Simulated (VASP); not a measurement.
# ZnGa31P32 (a cell with a defect) in VASP: single point with PBEsol

Aim: the single point of ZnGa31P32 (a cell with a defect) with PBEsol.

All numbers are computed with VASP 6.6.1; they aren't measurements. Logs are shortened: lines on timing, memory, paths and dates and some standing lists are left out, and cuts for length are marked.

### 1 The cell of the first run

The cell holds a defect, 64 atoms: a = 10.877 Å, b = 10.877 Å, c = 10.877 Å, α = 90.00°, β = 90.00°, γ = 90.00°.

### 2 Single point, PBEsol

The input, INCAR:

```
  ALGO = Normal
  EDIFF = 1E-6
  ENCUT = 400
  GGA = PS
  GGA_COMPAT = False
  ISIF = 2
  ISMEAR = -1
  ISYM = 0
  LASPH = True
  LCHARG = False
  LREAL = Auto
  LWAVE = False
  NBANDS = 326
  NELECT = 576.0
  NELM = 120
  PREC = Accurate
  SIGMA = 0.05
```

The input, KPOINTS:

```
Automatic mesh
0
Gamma
  1 1 1
  0.25 0.25 0.25
```

The input, POSCAR:

```
ZnGa31P32
1.0
   10.8769760000      0.0000000000      0.0000000000
    0.0000000000     10.8769760000      0.0000000000
    0.0000000000      0.0000000000     10.8769760000
Ga Zn P
31 1 32
Direct
    0.0000000000      0.0000000000      0.0000000000
    0.0000000000      0.0000000000      0.5000000000
    0.0000000000      0.5000000000      0.0000000000
    0.0000000000      0.5000000000      0.5000000000
    0.5000000000      0.0000000000      0.0000000000
    0.5000000000      0.0000000000      0.5000000000
    0.5000000000      0.5000000000      0.0000000000
    0.2500000000      0.2500000000      0.0000000000
    0.2500000000      0.2500000000      0.5000000000
    0.2500000000      0.7500000000      0.0000000000
    0.2500000000      0.7500000000      0.5000000000
    0.7500000000      0.2500000000      0.0000000000
    0.7500000000      0.2500000000      0.5000000000
    0.7500000000      0.7500000000      0.0000000000
    0.7500000000      0.7500000000      0.5000000000
    0.2500000000      0.0000000000      0.2500000000
    0.2500000000      0.0000000000      0.7500000000
    0.2500000000      0.5000000000      0.2500000000
    0.2500000000      0.5000000000      0.7500000000
    0.7500000000      0.0000000000      0.2500000000
    0.7500000000      0.0000000000      0.7500000000
    0.7500000000      0.5000000000      0.2500000000
    0.7500000000      0.5000000000      0.7500000000
    0.0000000000      0.2500000000      0.2500000000
    0.0000000000      0.2500000000      0.7500000000
    0.0000000000      0.7500000000      0.2500000000
    0.0000000000      0.7500000000      0.7500000000
    0.5000000000      0.2500000000      0.2500000000
    0.5000000000      0.2500000000      0.7500000000
    0.5000000000      0.7500000000      0.2500000000
    0.5000000000      0.7500000000      0.7500000000
    0.5000000000      0.5000000000      0.5000000000
    0.1250000000      0.1250000000      0.1250000000
    0.1250000000      0.1250000000      0.6250000000
    0.1250000000      0.6250000000      0.1250000000
    0.1250000000      0.6250000000      0.6250000000
    0.6250000000      0.1250000000      0.1250000000
    0.6250000000      0.1250000000      0.6250000000
    0.6250000000      0.6250000000      0.1250000000
    0.6250000000      0.6250000000      0.6250000000
    0.3750000000      0.3750000000      0.1250000000
    0.3750000000      0.3750000000      0.6250000000
    0.3750000000      0.8750000000      0.1250000000
    0.3750000000      0.8750000000      0.6250000000
    0.8750000000      0.3750000000      0.1250000000
    0.8750000000      0.3750000000      0.6250000000
    0.8750000000      0.8750000000      0.1250000000
    0.8750000000      0.8750000000      0.6250000000
    0.3750000000      0.1250000000      0.3750000000
    0.3750000000      0.1250000000      0.8750000000
    0.3750000000      0.6250000000      0.3750000000
    0.3750000000      0.6250000000      0.8750000000
    0.8750000000      0.1250000000      0.3750000000
    0.8750000000      0.1250000000      0.8750000000
    0.8750000000      0.6250000000      0.3750000000
    0.8750000000      0.6250000000      0.8750000000
    0.1250000000      0.3750000000      0.3750000000
    0.1250000000      0.3750000000      0.8750000000
    0.1250000000      0.8750000000      0.3750000000
    0.1250000000      0.8750000000      0.8750000000
    0.6250000000      0.3750000000      0.3750000000
    0.6250000000      0.3750000000      0.8750000000
    0.6250000000      0.8750000000      0.3750000000
    0.6250000000      0.8750000000      0.8750000000
```

Potentials or basis: VASP PAW PBE potentials, release 64 (Ga_d, Zn, P).

Run with:

```console
> cat potpaw_PBE.64/Ga_d/POTCAR potpaw_PBE.64/Zn/POTCAR potpaw_PBE.64/P/POTCAR > POTCAR
> mpirun -np 1 vasp_std > vasp.out
```

OUTCAR:

```text
EDIFF = 1E-6
   ENCUT = 400
   GGA = PS
   ISIF = 2
   ISMEAR = -1
   ISYM = 0
   LASPH = True
   LREAL = Auto
   NELECT = 576.0
   NELM = 120
   PREC = Accurate

 ion  position               nearest neighbor table
   1  0.000  0.000  0.000-  33 2.35  47 2.35  54 2.35  60 2.35
   2  0.000  0.000  0.500-  34 2.35  48 2.35  53 2.35  59 2.35
   3  0.000  0.500  0.000-  35 2.35  45 2.35  56 2.35  58 2.35
   4  0.000  0.500  0.500-  36 2.35  46 2.35  55 2.35  57 2.35
   5  0.500  0.000  0.000-  37 2.35  43 2.35  50 2.35  64 2.35
   6  0.500  0.000  0.500-  38 2.35  44 2.35  49 2.35  63 2.35
[... 56 lines left out ...]
  63  0.625  0.875  0.375-   6 2.35  15 2.35  20 2.35  30 2.35
  64  0.625  0.875  0.875-   5 2.35  14 2.35  21 2.35  31 2.35

IMPORTANT INFORMATION: All symmetrisations will be switched off!
NOSYMM: (Re-)initialisation of all symmetry stuff for point group C_1.

----------------------------------------------------------------------------------------

                                     Primitive cell

  volume of cell :    1286.8399

  direct lattice vectors                    reciprocal lattice vectors
    10.876976000  0.000000000  0.000000000     0.091937318  0.000000000  0.000000000
     0.000000000 10.876976000  0.000000000     0.000000000  0.091937318  0.000000000
     0.000000000  0.000000000 10.876976000     0.000000000  0.000000000  0.091937318

  length of vectors
    10.876976000 10.876976000 10.876976000     0.091937318  0.091937318  0.091937318

  position of ions in fractional coordinates (direct lattice)
     0.000000000  0.000000000  0.000000000
     0.000000000  0.000000000  0.500000000
     0.000000000  0.500000000  0.000000000
     0.000000000  0.500000000  0.500000000
     0.500000000  0.000000000  0.000000000
     0.500000000  0.000000000  0.500000000
[... 56 lines left out ...]
     0.625000000  0.875000000  0.375000000
     0.625000000  0.875000000  0.875000000

  ion indices of the primitive-cell ions
   primitive index   ion index
                 1           1
                 2           2
                 3           3
                 4           4
                 5           5
                 6           6
[... 56 lines left out ...]
                63          63
                64          64

----------------------------------------------------------------------------------------

 KPOINTS: Automatic mesh

Automatic generation of k-mesh.
 Grid dimensions read from file:
 generate k-points for:    1    1    1

 Generating k-lattice:

  Cartesian coordinates                     Fractional coordinates (reciprocal lattice)
     0.091937318  0.000000000  0.000000000     1.000000000  0.000000000  0.000000000
     0.000000000  0.091937318  0.000000000     0.000000000  1.000000000  0.000000000
     0.000000000  0.000000000  0.091937318     0.000000000  0.000000000  1.000000000

  Length of vectors
     0.091937318  0.091937318  0.091937318

  Shift w.r.t. Gamma in fractional coordinates (k-lattice)
     0.250000000  0.250000000  0.250000000

 Subroutine IBZKPT returns following result:
 ===========================================

 Found      4 irreducible k-points:

 Following reciprocal coordinates:
            Coordinates               Weight
  0.250000  0.250000  0.250000      2.000000
 -0.250000  0.250000  0.250000      2.000000
 -0.250000 -0.250000  0.250000      2.000000
  0.250000 -0.250000  0.250000      2.000000
   k-points           NKPTS =      4   k-points in BZ     NKDIM =      4   number of bands    NBANDS=    326
   number of dos      NEDOS =    301   number of ions     NIONS =     64
   total plane-waves  NPLWV = 373248
   dimension x,y,z NGX =    72 NGY =   72 NGZ =   72
   dimension x,y,z NGXF=   144 NGYF=  144 NGZF=  144
   ions per type =              31   1  32
   NGX,Y,Z   is equivalent  to a cutoff of  11.00, 11.00, 11.00 a.u.
   NGXF,Y,Z  is equivalent  to a cutoff of  22.01, 22.01, 22.01 a.u.
 SYSTEM =  unknown system
   PREC   = accura    normal or accurate (medium, high low for compatibility)
   ISTART =      0    job   : 0-new  1-cont  2-samecut
   ICHARG =      2    charge: 1-file 2-atom 10-const
   ISPIN  =      1    spin polarized calculation?
   LNONCOLLINEAR =      F non collinear calculations
   LSORBIT =      F    spin-orbit coupling
   LASPH  =      T    aspherical Exc in radial PAW
   ENCUT  =  400.0 eV  29.40 Ry    5.42 a.u.  17.74 17.74 17.74*2*pi/ulx,y,z
   NELM   =    120;   NELMIN=  2; NELMDL= -5     # of ELM steps
   EDIFF  = 0.1E-05   stopping-criterion for ELM
   LREAL  =      T    real-space projection
   EDIFFG = 0.1E-04   stopping-criterion for IOM
   NSW    =      0    number of steps for IOM
   IBRION =     -1    ionic relax: 0-MD 1-quasi-New 2-CG
   NFREE  =      0    steps in history (QN), initial steepest desc. (CG)
   ISIF   =      2    stress and relaxation
   ISYM   =      0    0-nonsym 1-usesym 2-fastsym
   POTIM  = 0.5000    time-step for ionic-motion
   TEBEG  =    0.0;   TEEND  =   0.0 temperature during run
   PSTRESS=    0.0 pullay stress
   NELECT =     576.0000    total number of electrons
   NUPDOWN=      -1.0000    fix difference up-down
   EMIN   =  10.00;   EMAX   =-10.00  energy-range for DOS
   EFERMI =   0.00;   METHOD = LEGACY
   ISMEAR =    -1;   SIGMA  =   0.05  broadening in eV -4-tet -1-fermi 0-gaus
   EFERMI_NEDOS =   21; number of points for ismear=-14 and -15
   IALGO  =     38    algorithm
   IMIX   =      4    mixing-type and parameters
     AMIX     =   0.40;   BMIX     =  1.00
     AMIX_MAG =   1.60;   BMIX_MAG =  1.00
  volume/ion in A,a.u.               =      20.11       135.69
  Fermi-wavevector in a.u.,A,eV,Ry     =   1.252297  2.366499 21.337321  1.568249
  Thomas-Fermi vector in A             =   2.386204
   LORBIT       =      0    0 simple, 1 ext, 2 COOP (PROOUT), +10 PAW based schemes
   GGA     = PS    functional components
   LHFCALC =     F    Hartree Fock is set to
   AEXX    =    0.0000 exact exchange contribution
   IVDW    =     0    specifies the selected vdW correction
   LEPSILON=     F    determine dielectric tensor
   LRPA    =     F    only Hartree local field effects (RPA)
 non-spin polarized calculation
  energy-cutoff  :      400.00
  volume of cell :     1286.84
 maximum number of plane-waves:     23336
 NGX is ok and might be reduce to    70
   NGX = 35   NGY = 35   NGZ = 35

 number of electron     575.9999381 magnetization

 Free energy of the ion-electron system (eV)
  ---------------------------------------------------
  ext. energy  EPLUGINS =         0.00000000
  ---------------------------------------------------
  free energy    TOTEN  =      -310.22095867 eV

  energy without entropy =     -310.22095861  energy(sigma->0) =     -310.22095864

 E-fermi :   5.3646     XC(G=0): -10.0590

 val. band max:        4.4361978224   @ k =  -0.2500  -0.2500   0.2500
 cond. band min:       6.2853194428   @ k =  -0.2500   0.2500   0.2500
 fundamental gap:      1.8491216204
 Fermi energy:         5.3646030732

 k-point     1 :       0.2500    0.2500    0.2500
  band No.  band energies     occupation
      1     -10.1580      2.00000
      2     -10.1579      2.00000
      3     -10.1577      2.00000
      4     -10.1237      2.00000
      5     -10.1157      2.00000
      6     -10.1157      2.00000
[... 292 lines left out ...]
    299       7.1194      0.00000
    300       7.2214      0.00000

 k-point     2 :      -0.2500    0.2500    0.2500
  band No.  band energies     occupation
      1     -10.1580      2.00000
      2     -10.1579      2.00000
      3     -10.1577      2.00000
      4     -10.1237      2.00000
      5     -10.1157      2.00000
      6     -10.1157      2.00000
[... 292 lines left out ...]
    299       7.1194      0.00000
    300       7.2214      0.00000

 k-point     3 :      -0.2500   -0.2500    0.2500
  band No.  band energies     occupation
      1     -10.1580      2.00000
      2     -10.1579      2.00000
      3     -10.1577      2.00000
      4     -10.1237      2.00000
      5     -10.1157      2.00000
      6     -10.1157      2.00000
[... 292 lines left out ...]
    299       7.1194      0.00000
    300       7.2214      0.00000

 k-point     4 :       0.2500   -0.2500    0.2500
  band No.  band energies     occupation
      1     -10.1580      2.00000
      2     -10.1580      2.00000
      3     -10.1577      2.00000
      4     -10.1237      2.00000
      5     -10.1157      2.00000
      6     -10.1157      2.00000
[... 292 lines left out ...]
    299       7.1194      0.00000
    300       7.2214      0.00000
 [bands above 300 left out]

------------------------ aborting loop because EDIFF is reached ----------------------------------------

  FORCE on cell =-STRESS in cart. coord.  units (eV):
  Direction    XX          YY          ZZ          XY          YZ          ZX
  --------------------------------------------------------------------------------------
  -------------------------------------------------------------------------------------
  Total        7.1978503      7.1980304      7.1979119      0.0000682     -0.0000907      0.0002145
  in kB        8.9616687      8.9618929      8.9617454      0.0000849     -0.0001130      0.0002671
  external PRESSURE =       8.9617690 kB  Pullay stress =       0.0000000 kB

 VOLUME and BASIS-vectors are now :
 -----------------------------------------------------------------------------
  energy-cutoff  :      400.00
  volume of cell :     1286.84
      direct lattice vectors                 reciprocal lattice vectors
    10.876976000  0.000000000  0.000000000     0.091937318  0.000000000  0.000000000
     0.000000000 10.876976000  0.000000000     0.000000000  0.091937318  0.000000000
     0.000000000  0.000000000 10.876976000     0.000000000  0.000000000  0.091937318

 POSITION                                       TOTAL-FORCE (eV/Angst)
 -----------------------------------------------------------------------------------
      0.00000      0.00000      0.00000         0.000002     -0.000002     -0.000008
      0.00000      0.00000      5.43849         0.000003      0.000001     -0.000005
      0.00000      5.43849      0.00000        -0.000004      0.000012     -0.000007
      0.00000      5.43849      5.43849        -0.000004     -0.000002     -0.000009
      5.43849      0.00000      0.00000         0.000005     -0.000006      0.000003
      5.43849      0.00000      5.43849        -0.000004      0.000004     -0.000006
[... 56 lines left out ...]
      6.79811      9.51735      4.07887         0.042085      0.028939     -0.042074
      6.79811      9.51735      9.51735        -0.044871      0.063698      0.063667
 -----------------------------------------------------------------------------------
    total drift:                                0.000018      0.000049     -0.000090

  FREE ENERGIE OF THE ION-ELECTRON SYSTEM (eV)
  ---------------------------------------------------
  free  energy   TOTEN  =      -310.2209586737 eV

  energy  without entropy=     -310.2209586055  energy(sigma->0) =     -310.22095864
```

Run time: 87 min. Hardware: 1 thread of Intel Xeon 8259CL, shared host; peak memory 1.2 GiB.

Results:

```yaml
Free_energy: -310.2210 eV
Largest_force: 0.319 eV/Å
```

Forces in eV/Å, atoms in the order of the input:
```
Ga   0.000  0.000  0.000
Ga   0.000  0.000  0.000
Ga   0.000  0.000  0.000
Ga   0.000  0.000  0.000
Ga   0.000  0.000  0.000
Ga   0.000  0.000  0.000
Ga   0.000  0.000  0.000
Ga   0.034  0.034 -0.038
Ga   0.141  0.141  0.249
Ga   0.034 -0.034  0.038
Ga   0.141 -0.141 -0.249
Ga  -0.034  0.034  0.038
Ga  -0.141  0.141 -0.249
Ga  -0.034 -0.034 -0.038
Ga  -0.141 -0.141  0.249
Ga   0.034 -0.038  0.034
Ga   0.034  0.038 -0.034
Ga   0.141  0.249  0.141
Ga   0.141 -0.249 -0.141
Ga  -0.034  0.038  0.034
Ga  -0.034 -0.038 -0.034
Ga  -0.141 -0.249  0.141
Ga  -0.141  0.249 -0.141
Ga  -0.038  0.034  0.034
Ga   0.038  0.034 -0.034
Ga   0.038 -0.034  0.034
Ga  -0.038 -0.034 -0.034
Ga   0.249  0.141  0.141
Ga  -0.249  0.141 -0.141
Ga  -0.249 -0.141  0.141
Ga   0.249 -0.141 -0.141
Zn   0.000  0.000  0.000
P    0.001  0.001  0.001
P   -0.064 -0.064 -0.045
P   -0.064 -0.045 -0.064
P   -0.029  0.042  0.042
P   -0.045 -0.064 -0.064
P    0.042 -0.029  0.042
P    0.042  0.042 -0.029
P   -0.029 -0.029 -0.029
P   -0.042 -0.042 -0.029
P    0.029  0.029 -0.029
P    0.045  0.064 -0.064
P   -0.042  0.029  0.042
P    0.064  0.045 -0.064
P    0.029 -0.042  0.042
P    0.000 -0.001  0.001
P    0.064  0.064 -0.045
P   -0.042 -0.029 -0.042
P    0.045 -0.064  0.064
P    0.029 -0.029  0.029
P   -0.042  0.042  0.029
P    0.064 -0.064  0.045
P   -0.001  0.001 -0.001
P    0.029  0.042 -0.042
P    0.064 -0.045  0.064
P   -0.029 -0.042 -0.042
P   -0.064  0.045  0.064
P   -0.064  0.064  0.045
P    0.001 -0.001 -0.001
P   -0.029  0.029  0.029
P    0.042 -0.042  0.029
P    0.042  0.029 -0.042
P   -0.045  0.064  0.064
```

Levels at points of the mesh, in eV from the Fermi level:
```
           k point  band 284  band 285  band 286  band 287  band 288  band 289  band 290  band 291  band 292  band 293
(0.25, 0.25, 0.25)     -1.52     -1.38     -1.38     -0.93     -0.93      0.92      0.98      0.98      1.03      1.43
```

Caveat: the cell carries a net charge on a neutralising background, which shifts energy and pressure; the cell is charged against a uniform background, so pressure and absolute levels hang on convention; the PAW data sets were made with another functional, which shifts forces and pressure a little.
